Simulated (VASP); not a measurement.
# B16N16O (a cell with a defect) in VASP: single point with PBE0

Aim: the single point of B16N16O (a cell with a defect) with PBE0.

Everything below comes from runs of VASP 6.6.1. Logs are shortened: lines on timing, memory, paths and dates and some standing lists are left out, and cuts for length are marked.

## (1) The cell of the first run

The cell holds a defect, 33 atoms: a = 6.277 Å, b = 6.277 Å, c = 6.277 Å, α = 109.47°, β = 109.47°, γ = 109.47°.

## (2) Single point, PBE0

POSCAR

```
B16N16O
1.0
   -3.6241103800      3.6241103800     -3.6241103800
    3.6241103800      3.6241103800      3.6241103800
    3.6241103800     -3.6241103800     -3.6241103800
B N O
16 16 1
Direct
   -0.0002281900     -0.0070780400     -0.0159246700
    0.0093038600      0.2513848300      0.7425382000
   -0.0002281900      0.4929219600      0.4840753300
   -0.0097602500      0.7418527700      0.2330061500
    0.2470386200     -0.0001155100      0.7455667600
    0.2470386200      0.2544133900      0.4910378600
    0.2355481700      0.4817634200      0.2254908500
    0.2355481700      0.7343374700     -0.0270832100
    0.4997718100      0.0543926000      0.5455459700
    0.4997718100      0.2426659100      0.2374893100
    0.4997718100      0.4976940500     -0.0111525800
    0.4997718100      0.7463359400      0.7338192800
    0.7639954500     -0.0014388900      0.2371404300
    0.7525049900      0.2526176700     -0.0017000500
    0.7525049900      0.5071465700      0.7437710400
    0.7639954500      0.7459870500      0.4897144800
    0.0066685300     -0.0019755100      0.2327981000
   -0.0071249100      0.2347480100     -0.0177188600
   -0.0071249100      0.4911277700      0.7259013800
    0.0066685300      0.7416447300      0.4891778600
    0.2485335700     -0.0065089600     -0.0107811000
    0.2572431700      0.2531030400      0.7442564100
    0.2485335700      0.4980655200      0.4846444200
    0.1797892200      0.6870917900      0.1782451600
    0.4997718100      0.0083161900      0.7546957700
    0.4997718100      0.2635424000      0.4994695600
    0.4997718100      0.4923777900      0.2359515700
    0.4997718100      0.7447981900     -0.0164688400
    0.8197543900      0.0070743700      0.4982277500
    0.7510100500      0.2447292800      0.2404571400
    0.7423004400      0.4956316800     -0.0132149500
    0.7510100500      0.7493037600      0.7358826600
    0.4997718100     -0.1260514600      0.3651019100
```

INCAR.step1

```
PREC = Accurate
ENCUT = 520
EDIFF = 1E-5
ISMEAR = -1
SIGMA = 0.01
LREAL = Auto
LASPH = True
NELM = 120
ALGO = Normal
ISIF = 2
LWAVE = True
LCHARG = False
GGA = PE
NBANDS = 89
GGA_COMPAT = False
```

INCAR.step2

```
PREC = Accurate
ENCUT = 520
EDIFF = 1E-6
ISMEAR = -1
SIGMA = 0.01
LREAL = Auto
LASPH = True
NELM = 120
ALGO = Normal
ISIF = 2
LWAVE = False
LCHARG = False
GGA = PE
LHFCALC = True
AEXX = 0.25
PRECFOCK = Fast
ISTART = 1
NBANDS = 89
GGA_COMPAT = False
```

KPOINTS

```
regular mesh
0
Gamma
  1 1 1
```

Potentials or basis: VASP PAW PBE potentials, release 64 (B, N, O).

Launch:

```
> cat potpaw_PBE.64/B/POTCAR potpaw_PBE.64/N/POTCAR potpaw_PBE.64/O/POTCAR > POTCAR
> cp INCAR.step1 INCAR
> mpirun -np 1 vasp_gam > vasp.out
> cp INCAR.step2 INCAR
> mpirun -np 1 vasp_gam > vasp.out
```

OUTCAR:

```text
PREC = Accurate
   ENCUT = 520
   EDIFF = 1E-6
   ISMEAR = -1
   LREAL = Auto
   LASPH = True
   NELM = 120
   ISIF = 2
   GGA = PE
   LHFCALC = True
   AEXX = 0.25
   PRECFOCK = Fast
   ISTART = 1

 ion  position               nearest neighbor table
   1  1.000  0.993  0.984-  17 1.54  18 1.54  32 1.55  21 1.55
   2  0.009  0.251  0.743-  29 1.46  22 1.55  19 1.58  18 1.58
   3  1.000  0.493  0.484-  19 1.54  20 1.54  23 1.55  30 1.55
   4  0.990  0.742  0.233-  24 1.46  31 1.55  20 1.58  17 1.58
   5  0.247  1.000  0.746-  21 1.54  25 1.55  22 1.57  20 1.58
   6  0.247  0.254  0.491-  23 1.54  26 1.55  22 1.57  17 1.58
   7  0.236  0.482  0.225-  18 1.53  24 1.54  23 1.57  27 1.62
   8  0.236  0.734  0.973-  19 1.53  24 1.54  21 1.57  28 1.62
   9  0.500  0.054  0.546-  33 1.31  26 1.44  25 1.44
  10  0.500  0.243  0.237-  21 1.57  30 1.57  27 1.57  26 1.61
  11  0.500  0.498  0.989-  31 1.53  22 1.53  28 1.56  27 1.56
  12  0.500  0.746  0.734-  23 1.57  32 1.57  28 1.57  25 1.61
  13  0.764  0.999  0.237-  17 1.53  29 1.54  30 1.57  28 1.62
  14  0.753  0.253  0.998-  30 1.54  25 1.55  31 1.57  18 1.58
  15  0.753  0.507  0.744-  32 1.54  26 1.55  31 1.57  19 1.58
[... 15 lines left out ...]
  31  0.742  0.496  0.987-  11 1.53   4 1.55  15 1.57  14 1.57
  32  0.751  0.749  0.736-  15 1.54   1 1.55  12 1.57  16 1.57
  33  0.500  0.874  0.365-   9 1.31  29 1.65  24 1.65

  LATTYP: Found a body centered cubic cell.
 ALAT       =     7.2482207600

  Lattice vectors:

 A1 = (  -3.6241103800,   3.6241103800,  -3.6241103800)
 A2 = (   3.6241103800,   3.6241103800,   3.6241103800)
 A3 = (   3.6241103800,  -3.6241103800,  -3.6241103800)

Analysis of symmetry for initial positions (statically):
=====================================================================
 Subroutine PRICEL returns:
 Original cell was already a primitive cell.

 Routine SETGRP: Setting up the symmetry group for a
 body centered cubic supercell.

 Subroutine GETGRP returns: Found  4 space group operations
 (whereof  1 operations were pure point group operations)
 out of a pool of 48 trial point group operations.

The static configuration has the point symmetry C_1 .
 The point group associated with its full space group is C_2v.

Analysis of symmetry for dynamics (positions and initial velocities):
=====================================================================
 Subroutine PRICEL returns:
 Original cell was already a primitive cell.

 Routine SETGRP: Setting up the symmetry group for a
 body centered cubic supercell.

 Subroutine GETGRP returns: Found  4 space group operations
 (whereof  1 operations were pure point group operations)
 out of a pool of 48 trial point group operations.

The dynamic configuration has the point symmetry C_1 .
 The point group associated with its full space group is C_2v.

 Subroutine INISYM returns: Found  4 space group operations
 (whereof  1 operations are pure point group operations),
 and found     1 'primitive' translations

----------------------------------------------------------------------------------------

                                     Primitive cell

  volume of cell :     190.3988

  direct lattice vectors                    reciprocal lattice vectors
    -3.624110380  3.624110380 -3.624110380     0.000000000  0.137964893 -0.137964893
     3.624110380  3.624110380  3.624110380     0.137964893  0.137964893  0.000000000
     3.624110380 -3.624110380 -3.624110380     0.137964893  0.000000000 -0.137964893

  length of vectors
     6.277143310  6.277143310  6.277143310     0.195111823  0.195111823  0.195111823

  position of ions in fractional coordinates (direct lattice)
     0.999771810  0.992921960  0.984075330
     0.009303860  0.251384830  0.742538200
     0.999771810  0.492921960  0.484075330
     0.990239750  0.741852770  0.233006150
     0.247038620  0.999884490  0.745566760
     0.247038620  0.254413390  0.491037860
[... 25 lines left out ...]
     0.751010050  0.749303760  0.735882660
     0.499771810  0.873948540  0.365101910

  ion indices of the primitive-cell ions
   primitive index   ion index
                 1           1
                 2           2
                 3           3
                 4           4
                 5           5
                 6           6
[... 25 lines left out ...]
                32          32
                33          33

----------------------------------------------------------------------------------------

 KPOINTS: regular mesh

Automatic generation of k-mesh.
 Grid dimensions read from file:
 generate k-points for:    1    1    1

 Generating k-lattice:

  Cartesian coordinates                     Fractional coordinates (reciprocal lattice)
     0.000000000  0.137964893 -0.137964893     1.000000000  0.000000000  0.000000000
     0.137964893  0.137964893  0.000000000     0.000000000  1.000000000  0.000000000
     0.137964893  0.000000000 -0.137964893     0.000000000  0.000000000  1.000000000

  Length of vectors
     0.195111823  0.195111823  0.195111823

  Shift w.r.t. Gamma in fractional coordinates (k-lattice)
     0.000000000  0.000000000  0.000000000

 Subroutine IBZKPT returns following result:
 ===========================================

 Found      1 irreducible k-points:

 Following reciprocal coordinates:
            Coordinates               Weight
  0.000000  0.000000  0.000000      1.000000
   k-points           NKPTS =      1   k-points in BZ     NKDIM =      1   number of bands    NBANDS=     89
   number of dos      NEDOS =    301   number of ions     NIONS =     33
   total plane-waves  NPLWV = 110592
   dimension x,y,z NGX =    48 NGY =   48 NGZ =   48
   dimension x,y,z NGXF=    96 NGYF=   96 NGZF=   96
   ions per type =              16  16   1
   NGX,Y,Z   is equivalent  to a cutoff of  12.71, 12.71, 12.71 a.u.
   NGXF,Y,Z  is equivalent  to a cutoff of  25.42, 25.42, 25.42 a.u.
 SYSTEM =  unknown system
   PREC   = accura    normal or accurate (medium, high low for compatibility)
   ISTART =      1    job   : 0-new  1-cont  2-samecut
   ICHARG =      0    charge: 1-file 2-atom 10-const
   ISPIN  =      1    spin polarized calculation?
   LNONCOLLINEAR =      F non collinear calculations
   LSORBIT =      F    spin-orbit coupling
   LASPH  =      T    aspherical Exc in radial PAW
   ENCUT  =  520.0 eV  38.22 Ry    6.18 a.u.  11.67 11.67 11.67*2*pi/ulx,y,z
   NELM   =    120;   NELMIN=  2; NELMDL=  0     # of ELM steps
   EDIFF  = 0.1E-05   stopping-criterion for ELM
   LREAL  =      T    real-space projection
   EDIFFG = 0.1E-04   stopping-criterion for IOM
   NSW    =      0    number of steps for IOM
   IBRION =     -1    ionic relax: 0-MD 1-quasi-New 2-CG
   NFREE  =      0    steps in history (QN), initial steepest desc. (CG)
   ISIF   =      2    stress and relaxation
   ISYM   =      3    0-nonsym 1-usesym 2-fastsym
   POTIM  = 0.5000    time-step for ionic-motion
   TEBEG  =    0.0;   TEEND  =   0.0 temperature during run
   PSTRESS=    0.0 pullay stress
   NELECT =     134.0000    total number of electrons
   NUPDOWN=      -1.0000    fix difference up-down
   EMIN   =  10.00;   EMAX   =-10.00  energy-range for DOS
   EFERMI =   0.00;   METHOD = LEGACY
   ISMEAR =    -1;   SIGMA  =   0.01  broadening in eV -4-tet -1-fermi 0-gaus
   EFERMI_NEDOS =   21; number of points for ismear=-14 and -15
   IALGO  =     38    algorithm
   IMIX   =      1    mixing-type and parameters
     AMIX     =   0.40;   BMIX     =  1.00
     AMIX_MAG =   1.60;   BMIX_MAG =  1.00
  volume/ion in A,a.u.               =       5.77        38.94
  Fermi-wavevector in a.u.,A,eV,Ry     =   1.456202  2.751823 28.851492  2.120525
  Thomas-Fermi vector in A             =   2.573148
   LORBIT       =      0    0 simple, 1 ext, 2 COOP (PROOUT), +10 PAW based schemes
   GGA     = PE    functional components
   LHFCALC =     T    Hartree Fock is set to
   PRECFOCK=fast      Normal, Fast or Accurate (Low or Medium for compatibility)
   ENCUT4O =  -1.0   cutoff for four orbital integrals eV
   NKREDX  =     1    reduce k-point grid by
   NKREDY  =     1    reduce k-point grid by
   NKREDZ  =     1    reduce k-point grid by
   AEXX    =    0.2500 exact exchange contribution
   HFSCREEN=    0.0000 screening length (either q_TF or 0.3 A-1)
   HFSCREENC=   0.0000 screening length for correlation (either q_TF or 0.3 A-1)
   ENCUTFOCK=  -1.0 apply spherical cutoff to Coloumb kernel
   IVDW    =     0    specifies the selected vdW correction
   LEPSILON=     F    determine dielectric tensor
   LRPA    =     F    only Hartree local field effects (RPA)
 non-spin polarized calculation
  energy-cutoff  :      520.00
  volume of cell :      190.40
 maximum number of plane-waves:      2545
 NGX is ok and might be reduce to    48

 number of electron     133.9999998 magnetization

 Free energy of the ion-electron system (eV)
  ---------------------------------------------------
  ext. energy  EPLUGINS =         0.00000000
  ---------------------------------------------------
  free energy    TOTEN  =      -340.20587363 eV

  energy without entropy =     -340.20587363  energy(sigma->0) =     -340.20587363

 E-fermi :   7.7910     XC(G=0): -10.1683

 val. band max:        7.4564511250   @ k =   0.0000   0.0000   0.0000
 cond. band min:      11.9087781248   @ k =   0.0000   0.0000   0.0000
 fundamental gap:      4.4523269998
 Fermi energy:         7.7910093802

 k-point     1 :       0.0000    0.0000    0.0000
  band No.  band energies     occupation
      1     -18.0047      2.00000
      2     -15.3001      2.00000
      3     -12.7585      2.00000
      4     -12.6527      2.00000
      5     -12.5648      2.00000
      6     -12.0787      2.00000
[... 71 lines left out ...]
     78      18.0032      0.00000
     79      18.1468      0.00000
 [bands above 79 left out]

------------------------ aborting loop because EDIFF is reached ----------------------------------------

  FORCE on cell =-STRESS in cart. coord.  units (eV):
  Direction    XX          YY          ZZ          XY          YZ          ZX
  --------------------------------------------------------------------------------------
  -------------------------------------------------------------------------------------
  Total       24.4097584     13.6908057     13.6908057      0.0000000    -19.2033012      0.0000000
  in kB      205.4044374    115.2060660    115.2060660      0.0000000   -161.5928853      0.0000000
  external PRESSURE =     145.2721898 kB  Pullay stress =       0.0000000 kB

 VOLUME and BASIS-vectors are now :
 -----------------------------------------------------------------------------
  energy-cutoff  :      520.00
  volume of cell :      190.40
      direct lattice vectors                 reciprocal lattice vectors
    -3.624110380  3.624110380 -3.624110380     0.000000000  0.137964893 -0.137964893
     3.624110380  3.624110380  3.624110380     0.137964893  0.137964893  0.000000000
     3.624110380 -3.624110380 -3.624110380     0.137964893  0.000000000 -0.137964893

 POSITION                                       TOTAL-FORCE (eV/Angst)
 -----------------------------------------------------------------------------------
      3.54157      3.65534     -3.59122         0.035342     -0.000000     -0.000000
      3.56837     -1.74628     -1.81371        -0.050798      0.035444     -0.035444
     -0.08254      3.65534     -3.59122         0.035342     -0.000000     -0.000000
     -0.05574      5.43285     -1.74462        -0.050798     -0.035444      0.035444
      5.43041      1.81697      0.02638        -0.032476      0.008455     -0.009041
      1.80630      0.03774     -1.75285        -0.032476      0.009041     -0.008455
[... 25 lines left out ...]
      2.66074      2.77038     -2.67310        -0.003680      0.000691     -0.013015
      2.67923      3.65534      0.03289         0.067657     -0.000000     -0.000000
 -----------------------------------------------------------------------------------
    total drift:                                0.001098      0.000020     -0.000709

  FREE ENERGIE OF THE ION-ELECTRON SYSTEM (eV)
  ---------------------------------------------------
  free  energy   TOTEN  =      -340.2058736304 eV

  energy  without entropy=     -340.2058736304  energy(sigma->0) =     -340.20587363
```

Wall time 86 s (1 thread of Intel Xeon 8481C, shared host); peak memory 0.35 GiB.

What came out:

```yaml
Free_energy: -340.2059 eV
Pressure: 14.5 GPa
Largest_force: 0.460 eV/Å
Band_gap_on_the_k_mesh: 4.45 eV
```

Forces on the atoms (eV/Å):
```
B    0.035  0.000  0.000
B   -0.051  0.035 -0.035
B    0.035  0.000  0.000
B   -0.051 -0.035  0.035
B   -0.032  0.008 -0.009
B   -0.032  0.009 -0.008
B   -0.026  0.001  0.047
B   -0.026 -0.047 -0.001
B   -0.111  0.000  0.000
B    0.043  0.017  0.017
B   -0.022  0.000  0.000
B    0.043 -0.017 -0.017
B   -0.026 -0.001 -0.047
B   -0.032 -0.009  0.008
B   -0.032 -0.008  0.009
B   -0.026  0.047  0.001
N    0.002 -0.015  0.012
N    0.002  0.015 -0.012
N    0.002  0.012 -0.015
N    0.002 -0.012  0.015
N   -0.004 -0.001  0.013
N    0.035  0.006 -0.006
N   -0.004 -0.013  0.001
N    0.066  0.322 -0.322
N   -0.009  0.038  0.038
N   -0.009 -0.038 -0.038
N    0.032 -0.004 -0.004
N    0.032  0.004  0.004
N    0.066 -0.322  0.322
N   -0.004  0.013 -0.001
N    0.035 -0.006  0.006
N   -0.004  0.001 -0.013
O    0.068  0.000  0.000
```

Caveat: the k points lie up to 1.23 Å⁻¹ apart; the PAW data sets were made with another functional, which shifts forces and pressure a little.
